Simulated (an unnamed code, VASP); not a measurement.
## Ge2SbO3: VASP beside the unnamed code

```
Ge Sb O
1.0
     6.45491    0.00000    0.00000
    -3.22745    5.59011    0.00000
     0.00000    0.00000    2.88313
Ge Sb O
2 1 3
Direct
  0.33333 0.66667 0.50000
  0.66667 0.33333 0.50000
  0.00000 0.00000 0.50000
  0.50000 0.00000 0.50000
  0.00000 0.50000 0.50000
  0.50000 0.50000 0.50000
```

Alike in both runs: functional PBE; k mesh 6 × 6 × 4; occupations gaussian, width 0.1 eV; no spin polarisation.

The unnamed code relaxed the structure, and its values are those at the end. VASP's run is a single point on that final structure, the one shown.

|  | VASP | unnamed code |
| --- | --- | --- |
| version | VASP 6.6.1 | unnamed code |
| potentials or method | VASP PAW PBE potentials, release 64 (Ge_d, Sb, O) | scalar-relativistic, plane waves, PAW |
| plane-wave cutoff (eV) | 520 | 420 |
| valence electrons in the cell | 51 | 61 |

VASP gave:

| Property | Result |
| --- | --- |
| gap on the k mesh at the Fermi level (eV) | none |
| pressure (GPa) | -0.2 |

Problem. Which values does the unnamed code return?

Solution. gap on the k mesh at the Fermi level (eV): none; pressure (GPa): -0.1.

A gap of «none» marks a metal or a gap that the smearing closes. VASP's potentials hold 51 valence electrons a cell and the unnamed code's 61, so a difference there can come from the potentials and not from the codes.

The k mesh is coarse, so the values compare programs but aren't converged. Spin-orbit coupling is off throughout.

Cost of the runs:

|  | VASP | unnamed code |
| --- | --- | --- |
| wall time | not given | 139 s |
| run on | 1 core | 1 thread |
| processor | virtual AMD Turin | Intel Xeon 6975P-C (Granite Rapids) |
| launch command | `mpirun -np 1 vasp_std > vasp.out` | `dft run input.yaml --threads 1 --pin off --max-ram 2560MiB --backend cpu --events-out ev --progress --plain --runs-dir out` |

Each time is that of a single run on a shared host, so it is rough. The unnamed code's time covers its whole relaxation, of 27 steps. The unnamed code was a development build.
